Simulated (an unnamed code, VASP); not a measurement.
## TeAs3: VASP beside the unnamed code

```
Te As
1.0
     5.11859    0.00000    0.00000
    -2.55930    4.43283    0.00000
     0.00000    0.00000    5.39147
Te As
1 3
Cartesian
  0.0000 0.0000 0.0000
  0.0000 0.0000 2.6957
  0.0000 2.9552 0.0000
  2.5593 1.4776 0.0000
```

Alike in both runs: task relaxation of cell and atoms; functional PBE; k mesh 12 × 12 × 10; occupations gaussian, width 0.1 eV; no spin polarisation.

|  | VASP | unnamed code |
| --- | --- | --- |
| version | VASP 6.6.1 | unnamed code |
| potentials or method | VASP PAW PBE potentials, release 64 (Te, As) | scalar-relativistic, plane waves, PAW |
| plane-wave cutoff (eV) | 500 | 420 |
| valence electrons in the cell | 21 | 61 |

|  | VASP | unnamed code | unnamed code less VASP |
| --- | --- | --- | --- |
| gap on the k mesh at the Fermi level, each at its own relaxed structure (eV) | none | none | - |
| relaxed volume (Å³/atom) | 30.61 | 30.59 | -0.021 |
| relaxed length of the cell vector where the two differ most in proportion (Å) | 5.112 | 5.110 | -0.0013 |

A gap of «none» marks a metal or a gap that the smearing closes. VASP's potentials hold 21 valence electrons a cell and the unnamed code's 61, so a difference there can come from the potentials and not from the codes.

Spin-orbit coupling is off throughout.

Time and hardware:

- unnamed code: 90 s of wall time on 1 thread of an Arm Neoverse V1, started by `dft run input.yaml --threads 1 --pin off --max-ram 2560MiB --backend cpu --events-out ev --progress --plain --runs-dir out`.

Each time is that of a single run on a shared host, so it is rough. The unnamed code's time covers its whole relaxation, of 3 steps. The unnamed code was a development build.
